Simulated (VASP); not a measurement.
# HfN (lda) (Fm-3m) in VASP: elastic constants with LDA

Aim: the elastic constants of HfN (lda) with LDA.

Program: VASP 6.6.1. These are calculated values, not measurements. Logs are shortened: lines on timing, memory, paths and dates and some standing lists are left out, and cuts for length are marked.

## (1) The cell of the first run

It takes space group Fm-3m (No. 225, cubic). The conventional cell has a = 4.469 Å, b = 4.469 Å, c = 4.469 Å, α = 90.00°, β = 90.00°, γ = 90.00°. Hf (site symmetry m-3m) has 6 N at 2.23 Å within 3.0 Å. N (site symmetry m-3m) has 6 Hf at 2.23 Å within 3.0 Å.

## (2) Elastic constants, LDA

Contents of INCAR:

```
PREC = Accurate ; ENCUT = 600
EDIFF = 1E-8 ; ISMEAR = -1
SIGMA = 0.15 ; LREAL = False
LASPH = True ; NELM = 60
ALGO = Normal ; ISIF = 3
LWAVE = False ; LCHARG = False
NBANDS = 14 ; IBRION = 6
NFREE = 2 ; POTIM = 0.015
NSW = 1
```

Contents of KPOINTS:

```
Automatic mesh
0
Gamma
  16 16 16
```

Contents of POSCAR:

```
HfN
1.0
    0.0000000000      2.2344668434      2.2344668434
    2.2344668434      0.0000000000      2.2344668434
    2.2344668434      2.2344668434      0.0000000000
Hf N
1 1
Direct
    0.0000000000      0.0000000000      0.0000000000
    0.5000000000      0.5000000000      0.5000000000
```

Potentials or basis: VASP PAW LDA potentials, release 64 (Hf_pv, N).

On the command line:

```console
cat potpaw_LDA.64/Hf_pv/POTCAR potpaw_LDA.64/N/POTCAR > POTCAR
mpirun -np 1 vasp_std > vasp.out
```

OUTCAR:

```text
PREC = Accurate
   ENCUT = 600
   EDIFF = 1E-8
   ISMEAR = -1
   LREAL = False
   LASPH = True
   NELM = 60
   ISIF = 3
   IBRION = 6
   NFREE = 2
   POTIM = 0.015
   NSW = 1

 ion  position               nearest neighbor table
   1  0.000  0.000  0.000-   2 2.23   2 2.23   2 2.23   2 2.23   2 2.23   2 2.23
   2  0.500  0.500  0.500-   1 2.23   1 2.23   1 2.23   1 2.23   1 2.23   1 2.23

  LATTYP: Found a face centered cubic cell.
 ALAT       =     4.4689336868

  Lattice vectors:

 A1 = (   0.0000000000,   2.2344668434,   2.2344668434)
 A2 = (   2.2344668434,   0.0000000000,   2.2344668434)
 A3 = (   2.2344668434,   2.2344668434,   0.0000000000)

Analysis of symmetry for initial positions (statically):
=====================================================================
 Subroutine PRICEL returns:
 Original cell was already a primitive cell.

 Routine SETGRP: Setting up the symmetry group for a
 face centered cubic supercell.

 Subroutine GETGRP returns: Found 48 space group operations
 (whereof 48 operations were pure point group operations)
 out of a pool of 48 trial point group operations.

The static configuration has the point symmetry O_h .

Analysis of symmetry for dynamics (positions and initial velocities):
=====================================================================
 Subroutine PRICEL returns:
 Original cell was already a primitive cell.

 Routine SETGRP: Setting up the symmetry group for a
 face centered cubic supercell.

 Subroutine GETGRP returns: Found 48 space group operations
 (whereof 48 operations were pure point group operations)
 out of a pool of 48 trial point group operations.

The dynamic configuration has the point symmetry O_h .

 Subroutine INISYM returns: Found 48 space group operations
 (whereof 48 operations are pure point group operations),
 and found     1 'primitive' translations
[... 739 lines left out ...]
      4      -8.6718      2.00000
      5       4.4642      2.00000
      6       4.7948      2.00000
      7       5.1287      2.00000
      8       8.2403      1.68607
      9       8.3041      1.55639
     10       8.7379      0.32580
     11      10.7367      0.00000
     12      11.5882      0.00000
     13      11.6915      0.00000
     14      19.0466      0.00000

 [... further k-points ...]

------------------------ aborting loop because EDIFF is reached ----------------------------------------

  FORCE on cell =-STRESS in cart. coord.  units (eV):
  Direction    XX          YY          ZZ          XY          YZ          ZX
  --------------------------------------------------------------------------------------
  -------------------------------------------------------------------------------------
  Total       -0.1676610     -0.1813401     -0.1813401      0.0000000      0.0000000     -0.0000000
  in kB      -12.0390164    -13.0212474    -13.0212474      0.0000000      0.0000000     -0.0000000
  external PRESSURE =     -12.6938371 kB  Pullay stress =       0.0000000 kB
[... 17 lines left out ...]
  FREE ENERGIE OF THE ION-ELECTRON SYSTEM (eV)
  ---------------------------------------------------
  free  energy   TOTEN  =       -23.8906626226 eV

  energy  without entropy=      -23.8488391244  energy(sigma->0) =      -23.86975087

 INTERNAL STRAIN TENSORS FROM STRAINED CELLS
 ============================================

 INTERNAL STRAIN TENSOR FOR ION    1 for displacements in x,y,z  (eV/Angst):
          X           Y           Z          XY          YZ          ZX
  --------------------------------------------------------------------------------
  x     0.00000     0.00000     0.00000     0.00000    -0.00000    -0.00000
  y     0.00000     0.00000    -0.00000    -0.00000     0.00000    -0.00000
  z    -0.00000     0.00000     0.00000     0.00000    -0.00000     0.00000

 INTERNAL STRAIN TENSORS FROM DISPLACED ATOMS
 ============================================

 INTERNAL STRAIN TENSOR FOR ION    1 for displacements in x,y,z  (eV/Angst):
          X           Y           Z          XY          YZ          ZX
  --------------------------------------------------------------------------------
  x     0.00000     0.00000     0.00000     0.00000     0.00000     0.00000
  y     0.00000     0.00000     0.00000     0.00000     0.00000     0.00000
  z     0.00000     0.00000     0.00000     0.00000     0.00000     0.00000

 INTERNAL STRAIN TENSOR FOR ION    2 for displacements in x,y,z  (eV/Angst):
          X           Y           Z          XY          YZ          ZX
  --------------------------------------------------------------------------------
  x     0.00000     0.00000     0.00000     0.00000     0.00000     0.00000
  y     0.00000     0.00000     0.00000     0.00000     0.00000     0.00000
  z     0.00000     0.00000     0.00000     0.00000     0.00000     0.00000

 Eigenvectors and eigenvalues of the dynamical matrix
 ----------------------------------------------------

   1 f  =   15.488640 THz    97.317994 2PiTHz  516.645414 cm-1    64.055839 meV
             X         Y         Z           dx          dy          dz
      0.000000  0.000000  0.000000     0.269666   -0.000000   -0.000000
      2.234467  2.234467  2.234467    -0.962954    0.000000   -0.000000
[... 21 lines left out ...]
   6 f/i=    0.000474 THz     0.002976 2PiTHz    0.015801 cm-1     0.001959 meV
             X         Y         Z           dx          dy          dz
      0.000000  0.000000  0.000000     0.132983   -0.949778    0.086699
      2.234467  2.234467  2.234467     0.037241   -0.265977    0.024279

--------------------------------------------------------------------------------------------------------

 ELASTIC MODULI CONTR FROM IONIC RELAXATION (kBar)
 Direction    XX          YY          ZZ          XY          YZ          ZX
 --------------------------------------------------------------------------------
 XX           0.0000      0.0000      0.0000      0.0000      0.0000      0.0000
 YY           0.0000      0.0000      0.0000      0.0000      0.0000      0.0000
 ZZ           0.0000      0.0000      0.0000      0.0000      0.0000      0.0000
 XY           0.0000      0.0000      0.0000      0.0000      0.0000      0.0000
 YZ           0.0000      0.0000      0.0000      0.0000      0.0000      0.0000
 ZX           0.0000      0.0000      0.0000      0.0000      0.0000      0.0000
 --------------------------------------------------------------------------------

 TOTAL ELASTIC MODULI (kBar)
 Direction    XX          YY          ZZ          XY          YZ          ZX
 --------------------------------------------------------------------------------
 XX        6791.0208   1157.2883   1157.2883     -0.0000     -0.0000      0.0000
 YY        1157.2883   6791.0208   1157.2883      0.0000      0.0000      0.0000
 ZZ        1157.2883   1157.2883   6791.0208     -0.0000     -0.0000      0.0000
 XY          -0.0000      0.0000     -0.0000   1321.5939      0.0000      0.0000
 YZ          -0.0000      0.0000     -0.0000      0.0000   1321.5939      0.0000
 ZX           0.0000      0.0000      0.0000      0.0000      0.0000   1321.5939
 --------------------------------------------------------------------------------
```

stdout:

```text
POSCAR found type information on POSCAR HfN
 POSCAR found :  2 types and       2 ions
 scaLAPACK will be used
 LDA part: xc-table for (Slater(with rela. corr.)+CA(PZ))
 , standard interpolation
 POSCAR, INCAR and KPOINTS ok, starting setup
 FFT: planning ... GRIDC
 FFT: planning ... GRID_SOFT
 FFT: planning ... GRID
 WAVECAR not read
 entering main loop
 Found     2 degrees of freedom:
 Adding 6 more for cell shape distortion
 Finite differences POTIM= 0.01500 DOF=   8
 bond charge predicted
 Finite differences progress:
 bond charge predicted
 Finite differences progress:
 bond charge predicted
 Finite differences progress:
 bond charge predicted
 Finite differences progress:
 bond charge predicted
 Finite differences progress:
 bond charge predicted
 Finite differences progress:
 bond charge predicted
 Finite differences progress:
 bond charge predicted
 Finite differences progress:
 bond charge predicted
 Finite differences progress:
 bond charge predicted
 Finite differences progress:
 bond charge predicted
 Finite differences progress:
 bond charge predicted
 Finite differences progress:
 bond charge predicted
 Finite differences progress:
 bond charge predicted
 Finite differences progress:
 bond charge predicted
 Finite differences progress:
 bond charge predicted
 Finite differences progress:
```

Wall time 66 min (1 thread of Intel Xeon Platinum 8259CL at 2.50GHz (Skylake/Cascade Lake), shared host); peak memory 0.76 GiB.

What came out:

| Item | Value |
| --- | --- |
| Elastic constants C11, C12, C44 | 678, 114, 132 GPa |
| Voigt bulk modulus | 302 GPa |
| Highest phonon frequency at Γ, LO-TO splitting left out | 517 cm⁻¹ |

Phonon frequencies in cm⁻¹ (negative: imaginary):
```csv
q point,frequencies
"(0.000, 0.000, 0.000)",0 0 0 517 517 517
```

Elastic tensor in Voigt notation (GPa, in the Cartesian axes of the cell as first typed):
```
678 114 114   0   0   0
114 678 114   0   0   0
114 114 678   0   0   0
  0   0   0 132   0   0
  0   0   0   0 132   0
  0   0   0   0   0 132
```

Clamped-ion elastic tensor (GPa):
```
678 114 114   0   0   0
114 678 114   0   0   0
114 114 678   0   0   0
  0   0   0 132   0   0
  0   0   0   0 132   0
  0   0   0   0   0 132
```

Note on the elastic constants: the cell is under a tension of 1.3 GPa (a pressure of −1.3 GPa), the mean of the first three numbers on OUTCAR's first "in kB" line. That line isn't among those quoted here. By convention, VASP's IBRION = 6 tables give the curvature of the energy in logarithmic strain, while the moduli and stability follow from the slopes of stress against strain. In a stressed cell the two differ by the pressure in the nine constants of the upper-left block (C11, C12, …, C33). So 1.3 GPa was taken from those nine, and the others, such as C44, are unchanged. That makes C11 678 GPa in place of 679, and the Voigt bulk modulus 302 GPa in place of 304. The table in the OUTCAR excerpt is as VASP printed it.

Caveat: the cell is under stress, which shifts elastic constants; spin-orbit coupling is left out, which moves the levels of the heavy elements.
